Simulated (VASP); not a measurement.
# BaZrO3 (Pm-3m) in VASP: notebook

BaZrO3 is run at these levels: PBE; tasks: single point, relaxation of cell and atoms.

All numbers are computed with VASP 6.6.1; they aren't measurements. Logs are shortened: lines on timing, memory, paths and dates and some standing lists are left out, and cuts for length are marked.

**1. The cell of the first run**

Symmetry: Pm-3m, No. 221, cubic system. Conventional cell: a = 4.227 Å, b = 4.227 Å, c = 4.227 Å, α = 90.00°, β = 90.00°, γ = 90.00°. Within 3.9 Å of Ba (site symmetry m-3m) lie 12 O at 2.99 Å and 8 Zr at 3.66 Å. Within 2.8 Å of Zr (site symmetry m-3m) lie 6 O at 2.11 Å. O (site symmetry 4/mmm) has 2 Zr at 2.11 Å within 2.8 Å.

**2. Single point, PBE**

Contents of INCAR:

```
  ALGO = Normal
  EDIFF = 1E-6
  ENCUT = 600
  GGA = PE
  GGA_COMPAT = F
  ISIF = 2
  ISMEAR = 0
  LASPH = T
  LCHARG = F
  LREAL = F
  LWAVE = F
  NBANDS = 28
  NELM = 120
  PREC = Accurate
  SIGMA = 0.02
```

Contents of KPOINTS:

```
k-points
0
Gamma
  6 6 6
```

Contents of POSCAR:

```
BaZrO3
1.0
    4.2272125009      0.0000000000      0.0000000000
    0.0000000000      4.2272125009      0.0000000000
    0.0000000000      0.0000000000      4.2272125009
Ba Zr O
1 1 3
Direct
    0.0000000000      0.0000000000      0.0000000000
    0.5000000000      0.5000000000      0.5000000000
    0.5000000000      0.5000000000      0.0000000000
    0.0000000000      0.5000000000      0.5000000000
    0.5000000000      0.0000000000      0.5000000000
```

Potentials or basis: VASP PAW PBE potentials, release 64 (Ba_sv, Zr_sv, O).

Started as:

```bash
$ cat potpaw_PBE.64/Ba_sv/POTCAR potpaw_PBE.64/Zr_sv/POTCAR potpaw_PBE.64/O/POTCAR > POTCAR
$ mpirun -np 1 vasp_std > vasp.out
```

OUTCAR:

```text
EDIFF = 1E-6
   ENCUT = 600
   GGA = PE
   ISIF = 2
   ISMEAR = 0
   LASPH = T
   LREAL = F
   NELM = 120
   PREC = Accurate

 ion  position               nearest neighbor table
   1  0.000  0.000  0.000-   3 2.99   4 2.99   5 2.99   4 2.99   5 2.99   3 2.99   4 2.99   4 2.99
                             3 2.99   5 2.99   5 2.99   3 2.99   2 3.66   2 3.66   2 3.66   2 3.66
   2  0.500  0.500  0.500-   3 2.11   4 2.11   5 2.11   3 2.11   5 2.11   4 2.11   1 3.66   1 3.66
                             1 3.66   1 3.66   1 3.66   1 3.66   1 3.66   1 3.66
   3  0.500  0.500  0.000-   2 2.11   2 2.11   1 2.99   1 2.99   1 2.99   1 2.99
   4  0.000  0.500  0.500-   2 2.11   2 2.11   1 2.99   1 2.99   1 2.99   1 2.99
   5  0.500  0.000  0.500-   2 2.11   2 2.11   1 2.99   1 2.99   1 2.99   1 2.99

  LATTYP: Found a simple cubic cell.
 ALAT       =     4.2272125009

  Lattice vectors:

 A1 = (   4.2272125009,   0.0000000000,   0.0000000000)
 A2 = (   0.0000000000,   4.2272125009,   0.0000000000)
 A3 = (   0.0000000000,   0.0000000000,   4.2272125009)

Analysis of symmetry for initial positions (statically):
=====================================================================
 Subroutine PRICEL returns:
 Original cell was already a primitive cell.

 Routine SETGRP: Setting up the symmetry group for a
 simple cubic supercell.

 Subroutine GETGRP returns: Found 48 space group operations
 (whereof 48 operations were pure point group operations)
 out of a pool of 48 trial point group operations.

The static configuration has the point symmetry O_h .

Analysis of symmetry for dynamics (positions and initial velocities):
=====================================================================
 Subroutine PRICEL returns:
 Original cell was already a primitive cell.

 Routine SETGRP: Setting up the symmetry group for a
 simple cubic supercell.

 Subroutine GETGRP returns: Found 48 space group operations
 (whereof 48 operations were pure point group operations)
 out of a pool of 48 trial point group operations.

The dynamic configuration has the point symmetry O_h .

 Subroutine INISYM returns: Found 48 space group operations
 (whereof 48 operations are pure point group operations),
 and found     1 'primitive' translations

----------------------------------------------------------------------------------------

                                     Primitive cell

  volume of cell :      75.5374

  direct lattice vectors                    reciprocal lattice vectors
     4.227212501  0.000000000  0.000000000     0.236562510  0.000000000  0.000000000
     0.000000000  4.227212501  0.000000000     0.000000000  0.236562510  0.000000000
     0.000000000  0.000000000  4.227212501     0.000000000  0.000000000  0.236562510

  length of vectors
     4.227212501  4.227212501  4.227212501     0.236562510  0.236562510  0.236562510

  position of ions in fractional coordinates (direct lattice)
     0.000000000  0.000000000  0.000000000
     0.500000000  0.500000000  0.500000000
     0.500000000  0.500000000  0.000000000
     0.000000000  0.500000000  0.500000000
     0.500000000  0.000000000  0.500000000

  ion indices of the primitive-cell ions
   primitive index   ion index
                 1           1
                 2           2
                 3           3
                 4           4
                 5           5

----------------------------------------------------------------------------------------

 KPOINTS: k-points

Automatic generation of k-mesh.
 Grid dimensions read from file:
 generate k-points for:    6    6    6

 Generating k-lattice:

  Cartesian coordinates                     Fractional coordinates (reciprocal lattice)
     0.039427085  0.000000000  0.000000000     0.166666667  0.000000000  0.000000000
     0.000000000  0.039427085  0.000000000     0.000000000  0.166666667  0.000000000
     0.000000000  0.000000000  0.039427085     0.000000000  0.000000000  0.166666667

  Length of vectors
     0.039427085  0.039427085  0.039427085

  Shift w.r.t. Gamma in fractional coordinates (k-lattice)
     0.000000000  0.000000000  0.000000000

 Subroutine IBZKPT returns following result:
 ===========================================

 Found     20 irreducible k-points:

 Following reciprocal coordinates:
            Coordinates               Weight
  0.000000  0.000000  0.000000      1.000000
  0.166667  0.000000  0.000000      6.000000
  0.333333  0.000000  0.000000      6.000000
  0.500000  0.000000  0.000000      3.000000
  0.166667  0.166667  0.000000     12.000000
  0.333333  0.166667  0.000000     24.000000
[... 12 lines left out ...]
  0.500000  0.500000  0.333333      6.000000
  0.500000  0.500000  0.500000      1.000000
   k-points           NKPTS =     20   k-points in BZ     NKDIM =     20   number of bands    NBANDS=     28
   number of dos      NEDOS =    301   number of ions     NIONS =      5
   total plane-waves  NPLWV =  46656
   dimension x,y,z NGX =    36 NGY =   36 NGZ =   36
   dimension x,y,z NGXF=    72 NGYF=   72 NGZF=   72
   ions per type =               1   1   3
   NGX,Y,Z   is equivalent  to a cutoff of  14.16, 14.16, 14.16 a.u.
   NGXF,Y,Z  is equivalent  to a cutoff of  28.32, 28.32, 28.32 a.u.
 SYSTEM =  unknown system
   PREC   = accura    normal or accurate (medium, high low for compatibility)
   ISTART =      0    job   : 0-new  1-cont  2-samecut
   ICHARG =      2    charge: 1-file 2-atom 10-const
   ISPIN  =      1    spin polarized calculation?
   LNONCOLLINEAR =      F non collinear calculations
   LSORBIT =      F    spin-orbit coupling
   LASPH  =      T    aspherical Exc in radial PAW
   ENCUT  =  600.0 eV  44.10 Ry    6.64 a.u.   8.44  8.44  8.44*2*pi/ulx,y,z
   NELM   =    120;   NELMIN=  2; NELMDL= -5     # of ELM steps
   EDIFF  = 0.1E-05   stopping-criterion for ELM
   LREAL  =      F    real-space projection
   EDIFFG = 0.1E-04   stopping-criterion for IOM
   NSW    =      0    number of steps for IOM
   IBRION =     -1    ionic relax: 0-MD 1-quasi-New 2-CG
   NFREE  =      0    steps in history (QN), initial steepest desc. (CG)
   ISIF   =      2    stress and relaxation
   ISYM   =      2    0-nonsym 1-usesym 2-fastsym
   POTIM  = 0.5000    time-step for ionic-motion
   TEBEG  =    0.0;   TEEND  =   0.0 temperature during run
   PSTRESS=    0.0 pullay stress
   NELECT =      40.0000    total number of electrons
   NUPDOWN=      -1.0000    fix difference up-down
   EMIN   =  10.00;   EMAX   =-10.00  energy-range for DOS
   EFERMI =   0.00;   METHOD = LEGACY
   ISMEAR =     0;   SIGMA  =   0.02  broadening in eV -4-tet -1-fermi 0-gaus
   EFERMI_NEDOS =   21; number of points for ismear=-14 and -15
   IALGO  =     38    algorithm
   IMIX   =      4    mixing-type and parameters
     AMIX     =   0.40;   BMIX     =  1.00
     AMIX_MAG =   1.60;   BMIX_MAG =  1.00
  volume/ion in A,a.u.               =      15.11       101.95
  Fermi-wavevector in a.u.,A,eV,Ry     =   1.324466  2.502877 23.867471  1.754210
  Thomas-Fermi vector in A             =   2.453998
   LORBIT       =      0    0 simple, 1 ext, 2 COOP (PROOUT), +10 PAW based schemes
   GGA     = PE    functional components
   LHFCALC =     F    Hartree Fock is set to
   AEXX    =    0.0000 exact exchange contribution
   IVDW    =     0    specifies the selected vdW correction
   LEPSILON=     F    determine dielectric tensor
   LRPA    =     F    only Hartree local field effects (RPA)
 non-spin polarized calculation
 Gauss-broadening in eV      SIGMA  =   0.02
  energy-cutoff  :      600.00
  volume of cell :       75.54
 maximum number of plane-waves:      2560
 NGX is ok and might be reduce to    36
   NGX = 17   NGY = 17   NGZ = 17

 number of electron      40.0000022 magnetization

 Free energy of the ion-electron system (eV)
  ---------------------------------------------------
  ext. energy  EPLUGINS =         0.00000000
  ---------------------------------------------------
  free energy    TOTEN  =       -41.73101571 eV

  energy without entropy =      -41.73101571  energy(sigma->0) =      -41.73101571

 E-fermi :   3.7982     XC(G=0): -10.6424

 val. band max:        3.6073432188   @ k =   0.5000   0.5000   0.5000
 cond. band min:       6.7405379520   @ k =   0.0000   0.0000   0.0000
 fundamental gap:      3.1331947332
 Fermi energy:         3.7981973566

 k-point     1 :       0.0000    0.0000    0.0000
  band No.  band energies     occupation
      1     -43.5717      2.00000
      2     -21.7869      2.00000
      3     -21.6991      2.00000
      4     -21.6991      2.00000
      5     -21.6991      2.00000
      6     -12.7192      2.00000
[... 20 lines left out ...]
     27      10.7869      0.00000
     28      10.7869      0.00000

 k-point     2 :       0.1667    0.0000    0.0000
  band No.  band energies     occupation
      1     -43.5710      2.00000
      2     -21.8704      2.00000
      3     -21.6976      2.00000
      4     -21.6976      2.00000
      5     -21.6585      2.00000
      6     -12.7189      2.00000
[... 20 lines left out ...]
     27      10.7874      0.00000
     28      11.6178      0.00000

 k-point     3 :       0.3333    0.0000    0.0000
  band No.  band energies     occupation
      1     -43.5696      2.00000
      2     -21.9937      2.00000
      3     -21.6946      2.00000
      4     -21.6946      2.00000
      5     -21.6170      2.00000
      6     -12.8078      2.00000
[... 20 lines left out ...]
     27      11.0938      0.00000
     28      11.1894      0.00000

 k-point     4 :       0.5000    0.0000    0.0000
  band No.  band energies     occupation
      1     -43.5688      2.00000
      2     -22.0490      2.00000
      3     -21.6931      2.00000
      4     -21.6931      2.00000
      5     -21.6006      2.00000
      6     -12.8605      2.00000
[... 454 lines left out ...]
     27      11.7146      0.00000
     28      12.3849      0.00000

 k-point    19 :       0.5000    0.5000    0.3333
  band No.  band energies     occupation
      1     -43.5639      2.00000
      2     -21.9070      2.00000
      3     -21.9070      2.00000
      4     -21.8526      2.00000
      5     -21.6810      2.00000
      6     -11.8369      2.00000
[... 20 lines left out ...]
     27      11.9691      0.00000
     28      12.7003      0.00000

 k-point    20 :       0.5000    0.5000    0.5000
  band No.  band energies     occupation
      1     -43.5632      2.00000
      2     -21.9050      2.00000
      3     -21.9050      2.00000
      4     -21.9050      2.00000
      5     -21.6729      2.00000
      6     -11.5784      2.00000
[... 20 lines left out ...]
     27      12.5844      0.00000
     28      12.5844      0.00000

------------------------ aborting loop because EDIFF is reached ----------------------------------------

  FORCE on cell =-STRESS in cart. coord.  units (eV):
  Direction    XX          YY          ZZ          XY          YZ          ZX
  --------------------------------------------------------------------------------------
  -------------------------------------------------------------------------------------
  Total        0.3711383      0.3711383      0.3711383     -0.0000000      0.0000000     -0.0000000
  in kB        7.8719820      7.8719820      7.8719820     -0.0000000      0.0000000     -0.0000000
  external PRESSURE =       7.8719820 kB  Pullay stress =       0.0000000 kB

 VOLUME and BASIS-vectors are now :
 -----------------------------------------------------------------------------
  energy-cutoff  :      600.00
  volume of cell :       75.54
      direct lattice vectors                 reciprocal lattice vectors
     4.227212501  0.000000000  0.000000000     0.236562510  0.000000000  0.000000000
     0.000000000  4.227212501  0.000000000     0.000000000  0.236562510  0.000000000
     0.000000000  0.000000000  4.227212501     0.000000000  0.000000000  0.236562510

 POSITION                                       TOTAL-FORCE (eV/Angst)
 -----------------------------------------------------------------------------------
      0.00000      0.00000      0.00000         0.000000      0.000000      0.000000
      2.11361      2.11361      2.11361         0.000000      0.000000      0.000000
      2.11361      2.11361      0.00000         0.000000      0.000000      0.000000
      0.00000      2.11361      2.11361         0.000000      0.000000      0.000000
      2.11361      0.00000      2.11361         0.000000      0.000000      0.000000
 -----------------------------------------------------------------------------------
    total drift:                                0.000000      0.000000      0.000000

  FREE ENERGIE OF THE ION-ELECTRON SYSTEM (eV)
  ---------------------------------------------------
  free  energy   TOTEN  =       -41.7310157075 eV

  energy  without entropy=      -41.7310157075  energy(sigma->0) =      -41.73101571
```

It took 70 s on 1 thread of Intel Xeon 8481C, shared host; peak memory 0.23 GiB.

Results:

| Item | Value |
| --- | --- |
| Free energy | -41.7310 eV |
| Pressure | 0.8 GPa |
| Band gap on the k mesh | 3.13 eV (least direct gap 3.38 eV) |

Levels at points of the mesh, in eV from the valence-band top:
```csv
k point,band 18,band 19,band 20,band 21,band 22,band 23
"(0.00, 0.00, 0.00)",-0.25,-0.25,-0.25,3.13,3.13,3.13
"(0.50, 0.00, 0.00)",-1.61,-0.49,-0.49,3.55,5.54,5.54
"(0.50, 0.50, 0.00)",-0.93,-0.85,-0.07,5.52,5.52,6.31
"(0.50, 0.50, 0.50)",0.00,0.00,0.00,5.88,5.88,5.88
```

Caveat: spin-orbit coupling is left out, which moves the levels of the heavy elements. A k mesh can miss the band edges.

**3. Relaxation of cell and atoms, PBE**

This run uses another cell than the first one, of 14.82 Å³/atom.

Contents of INCAR:

```
SYSTEM = BaZrO3
PREC = Accurate
ENCUT = 600
EDIFF = 1E-7
ISMEAR = 0
SIGMA = 0.02
LREAL = .False.
LASPH = .True.
NELM = 120
ALGO = Normal
ISIF = 3
LWAVE = .False.
LCHARG = .False.
GGA = PE
IBRION = 2
NSW = 100
EDIFFG = -0.002
GGA_COMPAT = .False.
NELMIN = 4
```

Contents of KPOINTS:

```
Automatic mesh
0
Gamma
  6 6 6
  0 0 0
```

POSCAR: that of step 2 with these lines changed.

```diff
@@ -2,5 +2,5 @@
 1.0
-    4.2272125009      0.0000000000      0.0000000000
-    0.0000000000      4.2272125009      0.0000000000
-    0.0000000000      0.0000000000      4.2272125009
+    4.2000000000      0.0000000000      0.0000000000
+    0.0000000000      4.2000000000      0.0000000000
+    0.0000000000      0.0000000000      4.2000000000
 Ba Zr O
```

Potentials or basis: VASP PAW PBE potentials, release 64 (Ba_sv, Zr_sv, O).

Started as:

```bash
$ cat potpaw_PBE.64/Ba_sv/POTCAR potpaw_PBE.64/Zr_sv/POTCAR potpaw_PBE.64/O/POTCAR > POTCAR
$ mpirun -np 1 vasp_std > vasp.out
```

It took 2.9 min on 1 thread of Intel Xeon 8481C, shared host; peak memory 0.25 GiB.

Results (log left out):

```
Free energy                           : -41.7293 eV
Relaxed volume                        : 15.19 Å³/atom
Relaxed cell                          : a = 4.235 Å, b = 4.235 Å, c = 4.235 Å, α = 90.00°, β = 90.00°, γ = 90.00°
Space group after relaxing (to 0.1 Å) : Pm-3m (No. 221)
Energy gained by relaxing             : 4.4 meV/atom
Ionic steps                           : 3
Pressure after relaxing               : 0.0 GPa
Band gap on the k mesh                : 3.12 eV (least direct gap 3.38 eV)
```

The path:
| step | energy change (eV) | largest force (eV/Å) | pressure (GPa) | volume (Å³) |
| --- | --- | --- | --- | --- |
| 1 | 0.0000 | 0.0000 | 3.90 | 74.09 |
| 2 | 0.0031 | 0.0000 | -3.79 | 78.02 |
| 3 | -0.0220 | 0.0000 | -0.01 | 75.95 |

Final structure:
```
Ba Zr O
1.0
     4.23491    0.00000    0.00000
     0.00000    4.23491    0.00000
     0.00000    0.00000    4.23491
Ba Zr O
1 1 3
Direct
  0.00000 0.00000 0.00000
  0.50000 0.50000 0.50000
  0.50000 0.50000 0.00000
  0.00000 0.50000 0.50000
  0.50000 0.00000 0.50000
```

Levels at points of the mesh, in eV from the valence-band top:
| k point | band 16 | band 17 | band 18 | band 19 | band 20 | band 21 | band 22 | band 23 | band 24 |
| --- | --- | --- | --- | --- | --- | --- | --- | --- | --- |
| (0.00, 0.00, 0.00) | -0.94 | -0.94 | -0.26 | -0.26 | -0.26 | 3.12 | 3.12 | 3.12 | 4.61 |
| (0.50, 0.00, 0.00) | -1.69 | -1.69 | -1.60 | -0.49 | -0.49 | 3.54 | 5.51 | 5.51 | 6.32 |
| (0.50, 0.50, 0.00) | -2.31 | -0.93 | -0.93 | -0.86 | -0.07 | 5.48 | 5.48 | 6.27 | 6.31 |
| (0.50, 0.50, 0.50) | -2.52 | -2.52 | 0.00 | 0.00 | 0.00 | 5.86 | 5.86 | 5.86 | 6.73 |

Caveat: spin-orbit coupling is left out, which moves the levels of the heavy elements.
